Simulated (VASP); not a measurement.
# Li (Fm-3m) in VASP: further runs, part 2 of 2

VASP 6.6.1. The steps go on from the part before.

**3. Relaxation of cell and atoms, LDA, target pressure 5.6 GPa, at which the enthalpy is minimised**

This run uses another cell than the first one, of 14.81 Å³/atom.

Contents of INCAR:

```
PREC = Accurate ; ENCUT = 600
EDIFF = 1E-6 ; ISMEAR = -1
SIGMA = 0.08 ; LREAL = F
LASPH = T ; NELM = 100
ALGO = Normal ; ISIF = 3
LWAVE = F ; LCHARG = F
GGA = CA ; IBRION = 2
NSW = 60 ; EDIFFG = -0.005
PSTRESS = 56.0
```

Contents of KPOINTS:

```
regular mesh
0
Gamma
  17 17 17
```

Contents of POSCAR:

```
Li
1.0
    0.0000000000      1.9490620297      1.9490620297
    1.9490620297      0.0000000000      1.9490620297
    1.9490620297      1.9490620297      0.0000000000
Li
1
Direct
    0.0000000000      0.0000000000      0.0000000000
```

Potentials or basis: VASP PAW LDA potentials, release 64 (Li_sv).

The run is started by

```bash
> cat potpaw_LDA.64/Li_sv/POTCAR > POTCAR
> mpirun -np 1 vasp_std > vasp.out
```

OUTCAR:

```text
PREC = Accurate
   ENCUT = 600
   EDIFF = 1E-6
   ISMEAR = -1
   LREAL = F
   LASPH = T
   NELM = 100
   ISIF = 3
   GGA = CA
   IBRION = 2
   NSW = 60
   EDIFFG = -0.005
   PSTRESS = 56.0

 ion  position               nearest neighbor table
   1  0.000  0.000  0.000-

  LATTYP: Found a face centered cubic cell.
 ALAT       =     3.8981240594

  Lattice vectors:

 A1 = (   0.0000000000,   1.9490620297,   1.9490620297)
 A2 = (   1.9490620297,   0.0000000000,   1.9490620297)
 A3 = (   1.9490620297,   1.9490620297,   0.0000000000)

Analysis of symmetry for initial positions (statically):
=====================================================================
 Subroutine PRICEL returns:
 Original cell was already a primitive cell.

 Routine SETGRP: Setting up the symmetry group for a
 face centered cubic supercell.

 Subroutine GETGRP returns: Found 48 space group operations
 (whereof 48 operations were pure point group operations)
 out of a pool of 48 trial point group operations.

[... 164 lines left out ...]

  FORCE on cell =-STRESS in cart. coord.  units (eV):
  Direction    XX          YY          ZZ          XY          YZ          ZX
  --------------------------------------------------------------------------------------
  -------------------------------------------------------------------------------------
  Total        0.4984607      0.4984607      0.4984607      0.0000000     -0.0000000     -0.0000000
  in kB       53.9305093     53.9305093     53.9305093      0.0000000     -0.0000000     -0.0000000
  external PRESSURE =      -2.0694907 kB  Pullay stress =      56.0000000 kB
[... 61 lines left out ...]
--------------------------------------- Ionic step        3  -------------------------------------------

 number of electron       3.0000002 magnetization

 Free energy of the ion-electron system (eV)
  ---------------------------------------------------
  ext. energy  EPLUGINS =         0.00000000
  ---------------------------------------------------
  free energy    TOTEN  =        -1.98636183 eV

  energy without entropy =       -1.97531178  energy(sigma->0) =       -1.98083680

 E-fermi :   1.6214     XC(G=0):  -8.0032

 val. band max:        1.6198868966   @ k =  -0.4706   0.1176   0.0588
 cond. band min:       1.6897905145   @ k =  -0.2353   0.2941   0.1176
 fundamental gap:      0.0699036179
 Fermi energy:         1.6213548152

 k-point     1 :       0.0000    0.0000    0.0000
  band No.  band energies     occupation
      1     -43.5110      2.00000
      2      -2.1982      2.00000
      3      19.3187      0.00000
      4      19.3187      0.00000
      5      19.3187      0.00000
[... 177 lines left out ...]
 k-point    24 :      -0.1176    0.0588    0.0000
  band No.  band energies     occupation
      1     -43.4972      2.00000
      2      -1.7809      2.00000
      3      15.7119      0.00000
      4      17.3330      0.00000
      5      19.2824      0.00000

 [... further k-points ...]

------------------------ aborting loop because EDIFF is reached ----------------------------------------

  FORCE on cell =-STRESS in cart. coord.  units (eV):
  Direction    XX          YY          ZZ          XY          YZ          ZX
  --------------------------------------------------------------------------------------
  -------------------------------------------------------------------------------------
  Total        0.5135371      0.5135371      0.5135371      0.0000000     -0.0000000      0.0000000
  in kB       55.8964055     55.8964055     55.8964055      0.0000000     -0.0000000      0.0000000
  external PRESSURE =      -0.1035945 kB  Pullay stress =      56.0000000 kB
[... 20 lines left out ...]
  energy  without entropy=       -1.9753117784  energy(sigma->0) =       -1.98083680

  enthalpy is  TOTEN    =        -1.4718730133 eV   P V=        0.5144888178

 reached required accuracy - stopping structural energy minimisation
```

CONTCAR:

```text
Li
   1.00000000000000
     0.0000000000000000    1.9451637459890816    1.9451637459890816
     1.9451637459890816   -0.0000000000000000    1.9451637459890816
     1.9451637459890816    1.9451637459890816    0.0000000000000000
  Li
     1
Direct
     0.0000000000000000    0.0000000000000000    0.0000000000000000

  0.00000000E+00  0.00000000E+00  0.00000000E+00
```

Wall time 12 s (1 thread of Intel Xeon 8481C, shared host); peak memory 0.13 GiB.

Results:

```yaml
Free_energy: -1.9864 eV
Relaxed_volume: 14.72 Å³/atom
Relaxed_cell: a = 2.751 Å, b = 2.751 Å, c = 2.751 Å, α = 60.00°, β = 60.00°, γ = 60.00°
Space_group_after_relaxing_to_0.1_Å: Fm-3m (No. 225)
Energy_change_on_relaxing_the_run_minimises_the_enthalpy: +3.0 meV/atom
Ionic_steps: 3
Pressure_after_relaxing: 5.6 GPa
Band_gap_on_the_k_mesh: zero (an odd number of electrons rules out a gap without spin polarisation)
```

Step by step:
| step | energy change (eV) | largest force (eV/Å) | pressure (GPa) | volume (Å³) |
| --- | --- | --- | --- | --- |
| 1 | 0.0000 | 0.0000 | 5.39 | 14.81 |
| 2 | 0.0014 | 0.0000 | 5.49 | 14.77 |
| 3 | 0.0030 | 0.0000 | 5.59 | 14.72 |

Final structure:
```xyz
1
Lattice="0.0000 1.9452 1.9452 1.9452 0.0000 1.9452 1.9452 1.9452 0.0000" Properties=species:S:1:pos:R:3 pbc="T T T"
Li    0.0000    0.0000    0.0000
```

Levels at points of the mesh, in eV from the Fermi level:
| k point | band 1 | band 2 | band 3 | band 4 | band 5 |
| --- | --- | --- | --- | --- | --- |
| (0.00, 0.00, 0.00) | -45.13 | -3.82 | 17.70 | 17.70 | 17.70 |

Caveat: the cutoff is under 1.25 times the usual one of these potentials, so pressure, stress and relaxed cells hold a basis-set (Pulay) error; the cell is relaxed towards a set pressure, so the run minimises the enthalpy, not the energy.

**4. Single point, LDA**

This run uses another cell than the first one, of 14.81 Å³/atom.

Contents of INCAR:

```
SYSTEM = Li
PREC = Accurate
ENCUT = 520
EDIFF = 1E-6
ISMEAR = -1
SIGMA = 0.08
LREAL = .False.
LASPH = .True.
NELM = 60
ALGO = Normal
ISIF = 2
LWAVE = .False.
LCHARG = .True.
LELF = .True.
LVHAR = .True.
NBANDS = 8
```

Contents of KPOINTS:

```
regular mesh
0
Gamma
  17 17 17
  0 0 0
```

POSCAR is that of step 3.

The run is started by

```bash
> cat potpaw_LDA.64/Li_sv/POTCAR > POTCAR
> mpirun -np 1 vasp_std > vasp.out
```

It took 6.7 s on 1 thread of Intel Xeon 8481C, shared host; peak memory 0.13 GiB.

The run converged. Its results:

| Property | Result |
| --- | --- |
| Free energy | -1.9895 eV |
| Band gap on the k mesh | zero (an odd number of electrons rules out a gap without spin polarisation) |

Levels at points of the mesh, in eV from the Fermi level:
```csv
k point,band 1,band 2,band 3,band 4,band 5
"(0.00, 0.00, 0.00)",-45.14,-3.81,17.62,17.62,17.62
```

Caveat: the cutoff is under 1.25 times the usual one of these potentials, so pressure, stress and relaxed cells hold a basis-set (Pulay) error.

**5. Summary**

| task | cell | k mesh | cutoff (eV) | gap on the mesh (eV) | pressure (GPa) |
| --- | --- | --- | --- | --- | --- |
| relaxation of cell and atoms | relaxed from a = 2.996 Å, angles 60.0°, 1 atom | 16 × 16 × 16 | 750 | none | 0.0 |
| relaxation of cell and atoms | relaxed to 5.6 GPa from a = 2.756 Å, angles 60.0°, 1 atom | 17 × 17 × 17 | 600 | none | 5.6 |
| single point | a = 2.756 Å, angles 60.0°, 1 atom | 17 × 17 × 17 | 520 | none | - |

Alike in all rows: level LDA; potentials or basis VASP PAW LDA potentials, release 64 (Li_sv); no spin polarisation; smearing fermi-dirac 0.08 eV.

Caveats: the cutoff is under 1.25 times the usual one of these potentials, so pressure, stress and relaxed cells hold a basis-set (Pulay) error (at least some runs); the cell is relaxed towards a set pressure, so the run minimises the enthalpy, not the energy (at least some runs).

Absolute energies hang on the potentials; compare differences alone.

The gap in the log of VASP goes by the Fermi energy; the results here count the filled bands.